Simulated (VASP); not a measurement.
# Si47SnC47 (a cell with a defect) in VASP: single point with PBE

Aim: the single point of Si47SnC47 (a cell with a defect) with PBE.

Program: VASP 6.6.1. These are calculated values, not measurements. Logs are shortened: lines on timing, memory, paths and dates and some standing lists are left out, and cuts for length are marked.

## (1) The cell of the first run

The cell holds a defect, 95 atoms: a = 10.718 Å, b = 10.718 Å, c = 10.129 Å, α = 90.00°, β = 90.00°, γ = 120.00°.

## (2) Single point, PBE

File INCAR:

```
ALGO     = Normal         # electronic algorithm
EDIFF    = 1E-6           # SCF threshold, eV
ENCUT    = 520            # plane-wave cutoff, eV
GGA      = PE             # functional
GGA_COMPAT= F            
ISIF     = 2              # what is computed and relaxed
ISMEAR   = -1             # smearing method
LASPH    = T              # aspherical terms in the spheres
LCHARG   = T              # write CHGCAR
LELF     = T              # ELF
LREAL    = Auto         
LVHAR    = T            
LWAVE    = F              # write WAVECAR
NBANDS   = 248            # bands
NELECT   = 388.0        
NELM     = 120            # most SCF steps
PREC     = Accurate       # precision mode
SIGMA    = 0.01           # smearing width, eV
```

File KPOINTS:

```
Automatic mesh
0
Gamma
  1 1 1
  0.25 0.25 0.25
```

File POSCAR:

```
Si47SnC47
1.0
    9.2818844900      5.3588986200      0.0000000000
   -9.2818845900      5.3588984500      0.0000000000
    0.0000000000      0.0000000000     10.1287833600
Si C Sn
47 47 1
Direct
   -0.0023910551      0.1649169937      0.9384195181
    0.1651074594     -0.0009705608      0.9379118560
    0.3307460282      0.3311474517      0.9401334456
   -0.0004123291      0.3333201117      0.4375368534
    0.1619405667      0.1615120959      0.4375481084
    0.3320971358     -0.0022773118      0.4368831717
   -0.0012465343     -0.0003480098      0.6883541440
    0.1612111188      0.3302443543      0.6907404129
    0.3325973645      0.1649972378      0.6887135159
   -0.0007932371     -0.0007873116      0.1874523260
    0.1658987387      0.3319255804      0.1863837870
    0.3305084993      0.1642942981      0.1869250168
    0.0002294126      0.6664695430      0.9375182253
    0.1656652210      0.4997347684      0.9376804363
    0.3324975098      0.8346154710      0.9385124217
   -0.0002618641      0.8331171685      0.4366510609
    0.1665933349      0.6667616938      0.4374209461
   -0.0008736783      0.5000202894      0.6876743980
    0.1656704960      0.8335723562      0.6883753707
    0.3309115276      0.6695435087      0.6909767690
    0.0010729231      0.4998981299      0.1874162900
    0.1664992263      0.8326333420      0.1877161286
    0.3339137537      0.6678654353      0.1864223898
    0.4993543778      0.1661984309      0.9379986384
    0.6658463231      0.0005685978      0.9379994282
    0.8334861916      0.3331007323      0.9375234579
    0.4985426488      0.3170163614      0.4298665343
    0.6664693003      0.1666425656      0.4366345733
    0.8342964820      0.0022061873      0.4369269085
    0.4990201609      0.0002413833      0.6884911793
    0.6654710439      0.3317876161      0.6883482203
    0.8318442352      0.1665366650      0.6883321276
    0.4998646778      0.0005777060      0.1874748361
    0.6689553660      0.3334998842      0.1861545393
    0.8337180738      0.1672176424      0.1877544353
    0.4993722441      0.6683688455      0.9402720605
    0.6683101740      0.4997556039      0.9383546535
    0.8329406093      0.8333314692      0.9380166070
    0.5003437720      0.8383212506      0.4378119111
    0.6821021952      0.6835028732      0.4298895381
    0.8342269823      0.4999789044      0.4359212595
    0.4979502303      0.5000283590      0.7148087527
    0.6675633877      0.8350375594      0.6889876851
    0.8337861221      0.6681883851      0.6883523669
    0.5014625761      0.4998077344      0.1816973406
    0.6660580081      0.8355710976      0.1869982734
    0.8354330826      0.6662316593      0.1861650045
   -0.0034431381      0.1643043689      0.7515540346
    0.1654606907      0.0001259462      0.7496713801
    0.3302260933      0.3310976800      0.7495896328
    0.0010089335      0.3336169260      0.2499144182
    0.1658707153      0.1659185486      0.2499715820
    0.3329963355     -0.0001697369      0.2497233784
   -0.0026769239     -0.0034928142      0.5006479870
    0.3315940453      0.1662410916      0.5007289444
   -0.0009835239     -0.0007171987      0.0006487452
    0.1649521137      0.3321826980     -0.0008946780
    0.3325370758      0.1660159325      0.0001528318
   -0.0011439623      0.6664967458      0.7493667038
    0.1657665493      0.4998513953      0.7496137226
    0.3322464166      0.8354148111      0.7517780497
   -0.0003063277      0.8327656552      0.2495712377
    0.1674051913      0.6663696998      0.2498456044
    0.3365686850      0.4999681489      0.2361027890
   -0.0000175940      0.5001216779      0.5002784461
    0.1655084880      0.8329310274      0.5007057432
    0.3363527652      0.6798825663      0.5067507930
   -0.0003448447      0.4998486187      0.0001981482
    0.1657494545      0.8332073315      0.0007777834
    0.3326078621      0.6674743364     -0.0007743279
    0.4992389733      0.1669749788      0.7500334176
    0.6652352333     -0.0002562417      0.7498087115
    0.8322397302      0.3334871290      0.7494200172
    0.5002838281      0.3331064585      0.2473111440
    0.6668318247      0.1671889966      0.2495665975
    0.8331340443      0.0001325123      0.2497705707
    0.5004195436      0.0033403130      0.5008952033
    0.6663796658      0.3358385955      0.5007426677
    0.8320717837      0.1677993481      0.5007195652
    0.4996044282      0.0004035380      0.0007364162
    0.6664713291      0.3331544217     -0.0005931611
    0.8324121665      0.1665488902      0.0007979241
    0.4990708291      0.6687185913      0.7498176958
    0.6666302687      0.4999475168      0.7475104098
    0.8321960726      0.8328352658      0.7500220639
    0.4999455463      0.8340106728      0.2502091228
    0.6671493511      0.6668160064      0.2475521404
    0.8338078210      0.4999636481      0.2489463848
    0.1563507593      0.3200101939      0.5065012073
    0.6653078233      0.8340887340      0.5011782580
    0.8308159276      0.6641073171      0.5007213423
    0.5011189349      0.4998423568     -0.0039689861
    0.6663590000      0.8336582072      0.0003000360
    0.8331442681      0.6665064406     -0.0005993810
    0.3594213049      0.4999353300      0.4473971689
```

Potentials or basis: VASP PAW PBE potentials, release 64 (Si, C, Sn_d).

On the command line:

```bash
cat potpaw_PBE.64/Si/POTCAR potpaw_PBE.64/C/POTCAR potpaw_PBE.64/Sn_d/POTCAR > POTCAR
mpirun -np 1 vasp_std > vasp.out
```

OUTCAR:

```text
EDIFF = 1E-6
   ENCUT = 520
   GGA = PE
   ISIF = 2
   ISMEAR = -1
   LASPH = T
   LREAL = Auto
   NELECT = 388.0
   NELM = 120
   PREC = Accurate

 ion  position               nearest neighbor table
   1  0.998  0.165  0.938-  82 1.89  56 1.89  48 1.89  57 1.90   8 3.07  38 3.08  25 3.08  35 3.08
                            26 3.08  11 3.09  10 3.09   3 3.09   7 3.09   2 3.09  32 3.10  14 3.11
   2  0.165  0.999  0.938-  69 1.89  56 1.89  58 1.90  49 1.91  15 3.08  12 3.08   3 3.08  38 3.08
                            13 3.09  19 3.09  10 3.09   9 3.09   1 3.09   7 3.10  22 3.10  24 3.10
   3  0.331  0.331  0.940-  57 1.88  58 1.88  92 1.90  50 1.93  42 2.91  45 3.05  11 3.06  12 3.07
                             2 3.08   1 3.09  24 3.10  14 3.10   8 3.11   9 3.11  36 3.13  37 3.13
   4  1.000  0.333  0.438-  89 1.89  65 1.90  79 1.90  51 1.90  29 3.07  41 3.08  28 3.09  35 3.09
                            21 3.09  17 3.09  18 3.10   5 3.10   8 3.10  32 3.11  11 3.11  95 3.34
   5  0.162  0.162  0.438-  89 1.87  54 1.88  52 1.90  55 1.90  29 3.04  16 3.05  10 3.07   7 3.08
                             6 3.10   4 3.10  12 3.11  11 3.12   9 3.12  27 3.13   8 3.14  95 3.16
   6  0.332  0.998  0.437-  77 1.89  66 1.89  53 1.90  55 1.92  27 2.97  39 3.04  17 3.07  22 3.08
                            16 3.08  33 3.09   5 3.10  19 3.10  12 3.10  28 3.10  30 3.11   9 3.12
   7  0.999  1.000  0.688-  48 1.89  49 1.89  85 1.89  54 1.90   8 3.07  43 3.07  44 3.08   5 3.08
                            19 3.09  38 3.09   1 3.09   2 3.10  32 3.10   9 3.10  29 3.11  16 3.12
   8  0.161  0.330  0.691-  89 1.87  48 1.88  60 1.89  50 1.90  32 3.06   1 3.07   7 3.07  14 3.08
                            18 3.08   4 3.10   3 3.11   9 3.12  42 3.14   5 3.14  95 3.17
   9  0.333  0.165  0.689-  71 1.88  49 1.88  50 1.90  55 1.90  30 3.07  19 3.08  31 3.09  24 3.09
[... 21 lines left out ...]
  20  0.331  0.670  0.691-  67 1.87  61 1.87  60 1.89  83 1.90  19 3.06  15 3.06  30 3.07  14 3.08
                            18 3.08  17 3.11  36 3.11  43 3.12  42 3.13  39 3.14  95 3.17
  21  0.001  0.500  0.187-  51 1.89  63 1.89  68 1.90  88 1.90  47 3.08  34 3.08  14 3.08  41 3.09
                            35 3.09  22 3.09  11 3.09  23 3.09   4 3.09  17 3.10  13 3.10  26 3.10
  22  0.166  0.833  0.188-  69 1.89  63 1.89  62 1.90  53 1.90  47 3.07  12 3.08  15 3.08  23 3.08
                             6 3.08  21 3.09  17 3.09  16 3.09  33 3.09  13 3.10  10 3.10   2 3.10
  23  0.334  0.668  0.186-  64 1.88  63 1.89  86 1.89  70 1.90  36 3.06  46 3.08  22 3.08  15 3.09
                            33 3.09  21 3.09  14 3.10  17 3.11  45 3.12  11 3.12  39 3.12  95 3.29
  24  0.499  0.166  0.938-  80 1.89  58 1.89  81 1.90  71 1.90  15 3.08  25 3.08  30 3.09  33 3.09
                             9 3.09  31 3.09  34 3.09  37 3.10   3 3.10  12 3.10  26 3.10   2 3.10
  25  0.666  0.001  0.938-  80 1.89  82 1.89  93 1.90  72 1.91   1 3.08  46 3.08  24 3.08  36 3.08
                            26 3.09  43 3.09  33 3.09  32 3.09  15 3.09  30 3.09  35 3.10  38 3.10
  26  0.833  0.333  0.938-  82 1.89  68 1.89  81 1.90  73 1.91  34 3.08  37 3.08  14 3.08   1 3.08
                            32 3.09  25 3.09  13 3.09  18 3.10  31 3.10  35 3.10  21 3.10  24 3.10
  27  0.499  0.317  0.430-  78 1.85  55 1.85  74 1.86  28 2.96   6 2.97  95 3.00  12 3.00  34 3.02
                            41 3.12   5 3.13   9 3.13  31 3.13
  28  0.666  0.167  0.437-  77 1.88  79 1.88  75 1.89  78 1.93  27 2.96  39 3.05  29 3.08  33 3.09
                            35 3.09   4 3.09  41 3.09  34 3.10   6 3.10  32 3.11  31 3.11  30 3.12
  29  0.834  0.002  0.437-  54 1.89  76 1.90  79 1.90  90 1.92  40 2.96   5 3.04   4 3.07  35 3.08
                            28 3.08  10 3.09  39 3.10  46 3.10  32 3.10   7 3.11  16 3.11  43 3.12
  30  0.499  0.000  0.688-  72 1.89  61 1.89  71 1.89  77 1.90  20 3.07   9 3.07  31 3.08  39 3.08
                            32 3.09  24 3.09  19 3.09  25 3.09  15 3.10  43 3.10   6 3.11  28 3.12
  31  0.665  0.332  0.688-  71 1.88  73 1.88  84 1.89  78 1.90  30 3.08  32 3.08   9 3.09  24 3.09
                            26 3.10  18 3.10  37 3.10  28 3.11  44 3.12  42 3.13  27 3.13  41 3.13
  32  0.832  0.167  0.688-  48 1.89  73 1.89  72 1.89  79 1.90   8 3.06  43 3.08  31 3.08  26 3.09
                            30 3.09  25 3.09  18 3.10   7 3.10   1 3.10  29 3.10  28 3.11   4 3.11
  33  0.500  0.001  0.187-  80 1.89  53 1.89  75 1.90  86 1.90  46 3.07  39 3.08  23 3.09  24 3.09
[... 370 lines left out ...]
   PSTRESS=    0.0 pullay stress
   NELECT =     388.0000    total number of electrons
   NUPDOWN=      -1.0000    fix difference up-down
   EMIN   =  10.00;   EMAX   =-10.00  energy-range for DOS
   EFERMI =   0.00;   METHOD = LEGACY
   ISMEAR =    -1;   SIGMA  =   0.01  broadening in eV -4-tet -1-fermi 0-gaus
   EFERMI_NEDOS =   21; number of points for ismear=-14 and -15
   IALGO  =     38    algorithm
   IMIX   =      4    mixing-type and parameters
     AMIX     =   0.40;   BMIX     =  1.00
     AMIX_MAG =   1.60;   BMIX_MAG =  1.00
  volume/ion in A,a.u.               =      10.61        71.58
  Fermi-wavevector in a.u.,A,eV,Ry     =   1.191020  2.250702 19.300256  1.418529
  Thomas-Fermi vector in A             =   2.327091
   LORBIT       =      0    0 simple, 1 ext, 2 COOP (PROOUT), +10 PAW based schemes
   GGA     = PE    functional components
   LHFCALC =     F    Hartree Fock is set to
   AEXX    =    0.0000 exact exchange contribution
   IVDW    =     0    specifies the selected vdW correction
   LEPSILON=     F    determine dielectric tensor
   LRPA    =     F    only Hartree local field effects (RPA)
 non-spin polarized calculation
  energy-cutoff  :      520.00
  volume of cell :     1007.63
 maximum number of plane-waves:     27154
   NGX = 39   NGY = 39   NGZ = 37

 number of electron     388.0000007 magnetization

 Free energy of the ion-electron system (eV)
  ---------------------------------------------------
  ext. energy  EPLUGINS =         0.00000000
  ---------------------------------------------------
  free energy    TOTEN  =      -725.27589755 eV

  energy without entropy =     -725.27589755  energy(sigma->0) =     -725.27589755

 E-fermi :   8.1237     XC(G=0): -11.2701

 val. band max:        7.8143676323   @ k =   0.5000   0.2500   0.2500
 cond. band min:       9.7103795009   @ k =   0.2500   0.5000   0.2500
 fundamental gap:      1.8960118686
 Fermi energy:         8.1237206764

 k-point     1 :       0.2500    0.2500    0.2500
  band No.  band energies     occupation
      1     -12.7745      2.00000
      2     -12.7711      2.00000
      3     -12.6705      2.00000
      4     -12.6476      2.00000
      5     -12.6471      2.00000
      6      -6.9607      2.00000
[... 1243 lines left out ...]
    205      11.6383      0.00000
    206      11.6534      0.00000
 [bands above 206 left out]

------------------------ aborting loop because EDIFF is reached ----------------------------------------

  FORCE on cell =-STRESS in cart. coord.  units (eV):
  Direction    XX          YY          ZZ          XY          YZ          ZX
  --------------------------------------------------------------------------------------
  -------------------------------------------------------------------------------------
  Total      -16.6908861    -13.0212137    -12.0363294     -3.3174900     -1.9870093     -3.2789085
  in kB      -26.5393940    -20.7044203    -19.1384021     -5.2749850     -3.1594501     -5.2136384
  external PRESSURE =     -22.1274055 kB  Pullay stress =       0.0000000 kB

 VOLUME and BASIS-vectors are now :
 -----------------------------------------------------------------------------
  energy-cutoff  :      520.00
  volume of cell :     1007.63
      direct lattice vectors                 reciprocal lattice vectors
     9.281884490  5.358898620  0.000000000     0.053868370  0.093302756  0.000000000
    -9.281884590  5.358898450  0.000000000    -0.053868372  0.093302755  0.000000000
     0.000000000  0.000000000 10.128783360     0.000000000  0.000000000  0.098728541

 POSITION                                       TOTAL-FORCE (eV/Angst)
 -----------------------------------------------------------------------------------
      7.72895      6.22986      9.50505        -0.001251      0.015250     -0.003099
     -7.74037      6.23849      9.49991         0.001708      0.014442     -0.002657
     -0.00373      3.54702      9.52241         0.001682      0.023726     -0.002996
      6.18422      7.14292      4.43172         0.027461      0.060438     -0.022830
      0.00398      1.73335      4.43183         0.006531      0.024761      0.005435
     -6.17826      7.12637      4.42509        -0.013243      0.054850     -0.016810
[... 87 lines left out ...]
      1.54671      8.03648     10.12271         0.005181     -0.012469     -0.000113
     -1.30424      4.60520      4.53159         0.016867      0.012244     -0.008009
 -----------------------------------------------------------------------------------
    total drift:                                0.010664      0.009140     -0.003655

  FREE ENERGIE OF THE ION-ELECTRON SYSTEM (eV)
  ---------------------------------------------------
  free  energy   TOTEN  =      -725.2758975467 eV

  energy  without entropy=     -725.2758975467  energy(sigma->0) =     -725.27589755
```

It took 49 min on 1 thread of Intel Xeon Platinum 8259CL at 2.50GHz (Skylake/Cascade Lake), shared host; peak memory 1.6 GiB.

Results:

- Free energy: -725.2759 eV
- Largest force: 0.145 eV/Å

Forces on the atoms (eV/Å):
```
Si  -0.001  0.015 -0.003
Si   0.002  0.014 -0.003
Si   0.002  0.024 -0.003
Si   0.027  0.060 -0.023
Si   0.007  0.025  0.005
Si  -0.013  0.055 -0.017
Si   0.000 -0.018  0.005
Si   0.001 -0.009  0.012
Si  -0.006 -0.016  0.002
Si   0.000  0.009 -0.018
Si   0.003  0.021 -0.007
Si   0.001  0.005 -0.012
Si  -0.009  0.016  0.004
Si  -0.002  0.020  0.002
Si   0.001  0.016  0.006
Si   0.048  0.070  0.003
Si   0.026 -0.009  0.006
Si   0.003 -0.009  0.006
Si  -0.011 -0.012  0.000
Si  -0.004 -0.003  0.001
Si  -0.001  0.011 -0.008
Si  -0.005  0.008 -0.012
Si   0.008  0.012 -0.002
Si  -0.002  0.022  0.002
Si   0.009  0.020  0.003
Si  -0.004  0.019  0.007
Si   0.007  0.004 -0.006
Si  -0.042 -0.029  0.002
Si  -0.032  0.032  0.013
Si  -0.009 -0.008  0.005
Si  -0.005 -0.009  0.004
Si   0.015 -0.013  0.015
Si   0.006  0.011 -0.006
Si   0.000  0.015 -0.004
Si   0.002  0.017 -0.013
Si   0.003  0.017  0.002
Si   0.000  0.021  0.001
Si   0.000  0.012  0.003
Si  -0.019  0.009 -0.002
Si  -0.023 -0.020  0.018
Si   0.007 -0.016  0.002
Si   0.008 -0.022  0.012
Si   0.002 -0.016  0.010
Si  -0.003 -0.020  0.013
Si  -0.010  0.027  0.006
Si   0.024  0.009  0.000
Si  -0.026  0.010 -0.005
C   -0.006  0.015 -0.003
C    0.003  0.013 -0.002
C   -0.007  0.015 -0.003
C   -0.007 -0.026  0.004
C    0.001 -0.012  0.020
C   -0.004 -0.016  0.008
C   -0.035 -0.026  0.014
C   -0.016 -0.050  0.026
C    0.001 -0.013  0.008
C    0.002 -0.011  0.018
C   -0.003 -0.011  0.006
C    0.004  0.010 -0.006
C   -0.001  0.006 -0.013
C    0.001  0.006 -0.011
C    0.007 -0.012  0.010
C   -0.004 -0.014  0.010
C   -0.001 -0.018  0.017
C   -0.006 -0.002 -0.010
C   -0.094 -0.085  0.010
C    0.006 -0.010 -0.006
C    0.000 -0.013 -0.001
C    0.002 -0.013  0.004
C    0.001 -0.008  0.001
C    0.007  0.006 -0.013
C   -0.004  0.013 -0.007
C    0.003  0.009 -0.008
C   -0.005  0.000  0.007
C    0.012 -0.016  0.013
C   -0.009 -0.015  0.008
C    0.029  0.035 -0.023
C    0.012  0.021 -0.026
C    0.124 -0.076  0.009
C   -0.011 -0.014 -0.003
C   -0.005 -0.012 -0.001
C    0.002 -0.013  0.003
C   -0.013  0.007 -0.018
C    0.000  0.008 -0.016
C    0.001  0.015 -0.015
C   -0.012 -0.016  0.007
C    0.002 -0.014 -0.030
C    0.014 -0.011  0.012
C   -0.014 -0.019  0.008
C    0.033 -0.003 -0.027
C   -0.017  0.000 -0.004
C    0.005 -0.014  0.012
C   -0.005 -0.012 -0.012
C    0.005 -0.012  0.000
Sn   0.017  0.012 -0.008
```

Levels at points of the mesh, in eV from the Fermi level:
```
           k point  band 192  band 193  band 194  band 195  band 196  band 197
(0.25, 0.25, 0.25)     -0.54     -0.49     -0.32      1.59      1.70      2.14
```

Caveat: the cell carries a net charge on a neutralising background, which shifts energy and pressure; the cell is charged against a uniform background, so pressure and absolute levels hang on convention; spin-orbit coupling is left out, which moves the levels of the heavy elements.
